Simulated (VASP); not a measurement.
# ZrS2 in VASP: single point with PBE+D4

Aim: the single point of ZrS2 with PBE+D4.

Everything below comes from runs of VASP 6.6.1. Logs are shortened: lines on timing, memory, paths and dates and some standing lists are left out, and cuts for length are marked.

**1. The cell of the first run**

The cell holds a slab with vacuum, 3 atoms: a = 3.641 Å, b = 3.641 Å, c = 23.980 Å, α = 90.00°, β = 90.00°, γ = 120.00°.

**2. Single point, PBE+D4**

Contents of INCAR:

```
PREC = Accurate ; ENCUT = 400
EDIFF = 1E-6 ; ISMEAR = 0
SIGMA = 0.04 ; LREAL = F
LASPH = T ; NELM = 120
ALGO = Normal ; ISIF = 2
LWAVE = F ; LCHARG = F
LDIPOL = T ; IDIPOL = 3
DIPOL = 0.5 0.5 0.633 ; GGA = PE
IVDW = 13 ; NBANDS = 19
GGA_COMPAT = F ; NELMDL = -8
```

Contents of KPOINTS:

```
Automatic mesh
0
Gamma
  12 12 1
```

Contents of POSCAR:

```
ZrS2
1.0
    3.6412540020      0.0000000000      0.0000000000
   -1.8206270010      3.1534184674      0.0000000000
    0.0000000000      0.0000000000     23.9800000000
S Zr
2 1
Direct
    0.6666666667      0.3333333333      0.5720551480
    0.3333333333      0.6666666667      0.6937958457
    0.0000000000      0.0000000000      0.6328804259
```

Potentials or basis: VASP PAW PBE potentials, release 64 (S, Zr_sv).

Launch:

```
cat potpaw_PBE.64/S/POTCAR potpaw_PBE.64/Zr_sv/POTCAR > POTCAR
mpirun -np 1 vasp_std > vasp.out
```

OUTCAR:

```text
PREC = Accurate
   ENCUT = 400
   EDIFF = 1E-6
   ISMEAR = 0
   LREAL = F
   LASPH = T
   NELM = 120
   ISIF = 2
   GGA = PE
   IVDW = 13
   NELMDL = -8

 ion  position               nearest neighbor table
   1  0.667  0.333  0.572-   3 2.56   3 2.56   3 2.56
   2  0.333  0.667  0.694-   3 2.56   3 2.56   3 2.56
   3  0.000  0.000  0.633-   1 2.56   1 2.56   1 2.56   2 2.56   2 2.56   2 2.56

  LATTYP: Found a hexagonal cell.
 ALAT       =     3.6412540020
 C/A-ratio  =     6.5856432940

  Lattice vectors:

 A1 = (   3.6412540020,   0.0000000000,   0.0000000000)
 A2 = (  -1.8206270010,   3.1534184674,   0.0000000000)
 A3 = (   0.0000000000,   0.0000000000,  23.9800000000)

Analysis of symmetry for initial positions (statically):
=====================================================================
 Subroutine PRICEL returns:
 Original cell was already a primitive cell.

 Routine SETGRP: Setting up the symmetry group for a
 hexagonal supercell.

 Subroutine GETGRP returns: Found  6 space group operations
 (whereof  6 operations were pure point group operations)
 out of a pool of 24 trial point group operations.

The static configuration has the point symmetry C_3v.

Analysis of symmetry for dynamics (positions and initial velocities):
=====================================================================
 Subroutine PRICEL returns:
 Original cell was already a primitive cell.

 Routine SETGRP: Setting up the symmetry group for a
 hexagonal supercell.

 Subroutine GETGRP returns: Found  6 space group operations
 (whereof  6 operations were pure point group operations)
 out of a pool of 24 trial point group operations.

The dynamic configuration has the point symmetry C_3v.

 Subroutine INISYM returns: Found  6 space group operations
 (whereof  6 operations are pure point group operations),
 and found     1 'primitive' translations

----------------------------------------------------------------------------------------

                                     Primitive cell

  volume of cell :     275.3479

  direct lattice vectors                    reciprocal lattice vectors
     3.641254002  0.000000000  0.000000000     0.274630663  0.158558087  0.000000000
    -1.820627001  3.153418467  0.000000000     0.000000000  0.317116174  0.000000000
[... 79 lines left out ...]
   ENCUT  =  400.0 eV  29.40 Ry    5.42 a.u.   5.94  5.94 39.11*2*pi/ulx,y,z
   NELM   =    120;   NELMIN=  2; NELMDL= -8     # of ELM steps
   EDIFF  = 0.1E-05   stopping-criterion for ELM
   LREAL  =      F    real-space projection
[... 7 lines left out ...]
   TEBEG  =    0.0;   TEEND  =   0.0 temperature during run
   PSTRESS=    0.0 pullay stress
   NELECT =      24.0000    total number of electrons
   NUPDOWN=      -1.0000    fix difference up-down
   EMIN   =  10.00;   EMAX   =-10.00  energy-range for DOS
   EFERMI =   0.00;   METHOD = LEGACY
   ISMEAR =     0;   SIGMA  =   0.04  broadening in eV -4-tet -1-fermi 0-gaus
   EFERMI_NEDOS =   21; number of points for ismear=-14 and -15
   IALGO  =     38    algorithm
   IMIX   =      4    mixing-type and parameters
     AMIX     =   0.40;   BMIX     =  1.00
     AMIX_MAG =   1.60;   BMIX_MAG =  1.00
  volume/ion in A,a.u.               =      91.78       619.38
  Fermi-wavevector in a.u.,A,eV,Ry     =   0.725857  1.371672  7.168488  0.526869
  Thomas-Fermi vector in A             =   1.816685
   LORBIT       =      0    0 simple, 1 ext, 2 COOP (PROOUT), +10 PAW based schemes
   GGA     = PE    functional components
   LHFCALC =     F    Hartree Fock is set to
   AEXX    =    0.0000 exact exchange contribution
   IVDW    =    13    specifies the selected vdW correction
   LEPSILON=     F    determine dielectric tensor
   LRPA    =     F    only Hartree local field effects (RPA)
 non-spin polarized calculation
 Gauss-broadening in eV      SIGMA  =   0.04
  energy-cutoff  :      400.00
  volume of cell :      275.35
 maximum number of plane-waves:      5052
 NGX is ok and might be reduce to    24
   NGX = 11   NGY = 11   NGZ = 79

 dipolmoment           0.000000      0.000000     -0.000001 electrons x Angstroem

 number of electron      24.0000010 magnetization

 dipolmoment           0.000000      0.000000      0.000438 electrons x Angstroem

 Free energy of the ion-electron system (eV)
  ---------------------------------------------------
  ext. energy  EPLUGINS =         0.00000000
  ---------------------------------------------------
  free energy    TOTEN  =       -21.42303723 eV

  energy without entropy =      -21.42303723  energy(sigma->0) =      -21.42303723

 E-fermi :  -3.3472     XC(G=0):  -2.7712

 val. band max:       -3.6829846571   @ k =   0.0000   0.0000   0.0000
 cond. band min:      -2.5977692608   @ k =   0.5000   0.0000   0.0000
 fundamental gap:      1.0852153963
 Fermi energy:        -3.3471783343

 k-point     1 :       0.0000    0.0000    0.0000
  band No.  band energies     occupation
      1     -52.5308      2.00000
      2     -30.6017      2.00000
      3     -30.4394      2.00000
      4     -30.4394      2.00000
      5     -16.1421      2.00000
      6     -14.9890      2.00000
[... 395 lines left out ...]
      6     -14.9505      2.00000
[... 11 lines left out ...]
     18       4.9289      0.00000
     19       5.4147      0.00000

------------------------ aborting loop because EDIFF is reached ----------------------------------------

 vacuum level on the upper side and lower side of the slab       (xc-potential included)        -0.069        -0.074

  DFT-D4 for vdW energy calculation

  Edisp (eV):   -0.60569

  FORCE on cell =-STRESS in cart. coord.  units (eV):
  Direction    XX          YY          ZZ          XY          YZ          ZX
  --------------------------------------------------------------------------------------
  -------------------------------------------------------------------------------------
  Total       0.27006     0.27006     0.00561     0.00000    -0.00000    -0.00000
  in kB       1.57141     1.57141     0.03263     0.00000    -0.00000    -0.00000
  external pressure =        1.06 kB  Pullay stress =        0.00 kB

 VOLUME and BASIS-vectors are now :
 -----------------------------------------------------------------------------
  energy-cutoff  :      400.00
  volume of cell :      275.35
      direct lattice vectors                 reciprocal lattice vectors
     3.641254002  0.000000000  0.000000000     0.274630663  0.158558087  0.000000000
    -1.820627001  3.153418467  0.000000000     0.000000000  0.317116174  0.000000000
     0.000000000  0.000000000 23.980000000     0.000000000  0.000000000  0.041701418

 POSITION                                       TOTAL-FORCE (eV/Angst)
 -----------------------------------------------------------------------------------
      1.82063      1.05114     13.71788         0.000000     -0.000000     -0.023087
     -0.00000      2.10228     16.63722        -0.000000      0.000000      0.005398
      0.00000      0.00000     15.17647         0.000000     -0.000000      0.017689
 -----------------------------------------------------------------------------------
    total drift:                               -0.000000      0.000000     -0.000186

  FREE ENERGIE OF THE ION-ELECTRON SYSTEM (eV)
  ---------------------------------------------------
  free  energy   TOTEN  =       -22.0287265841 eV

  energy  without entropy=      -22.0287265841  energy(sigma->0) =      -22.02872658

 vacuum level on the upper side and lower side of the slab         2.610         2.603
```

OSZICAR:

```text
N       E                     dE             d eps       ncg     rms          rms(c)
DAV:   1     0.134063880897E+03    0.13406E+03   -0.94719E+03   938   0.777E+02
DAV:   2    -0.739786669760E+01   -0.14146E+03   -0.13853E+03   976   0.200E+02
DAV:   3    -0.232116964760E+02   -0.15814E+02   -0.15763E+02  1307   0.571E+01
DAV:   4    -0.235229364870E+02   -0.31124E+00   -0.31055E+00  1004   0.834E+00
[... 16 lines left out ...]
DAV:  21    -0.214230180194E+02   -0.33748E-04   -0.10802E-06   800   0.320E-03    0.937E-04
DAV:  22    -0.214230291134E+02   -0.11094E-04   -0.29525E-07   801   0.152E-03    0.371E-04
DAV:  23    -0.214230349792E+02   -0.58658E-05   -0.18855E-07   709   0.118E-03    0.257E-04
DAV:  24    -0.214230365298E+02   -0.15506E-05   -0.34048E-08   701   0.520E-04    0.159E-04
DAV:  25    -0.214230372346E+02   -0.70486E-06   -0.17726E-08   638   0.367E-04
   1 F= -.22028727E+02 E0= -.22028727E+02  d E =-.772018E-34
```

It took 1.7 min on 1 thread of Intel Xeon 8481C, shared host; peak memory 0.31 GiB.

What came out:

```
Free energy                : -22.0287 eV
Largest force              : 0.023 eV/Å
Band gap on the k mesh     : 1.09 eV (least direct gap 1.69 eV)
Dispersion energy per atom : -0.202 eV
```

Forces in eV/Å, atoms in the order of the input:
```
S    0.000  0.000 -0.023
S    0.000  0.000  0.005
Zr   0.000  0.000  0.018
```
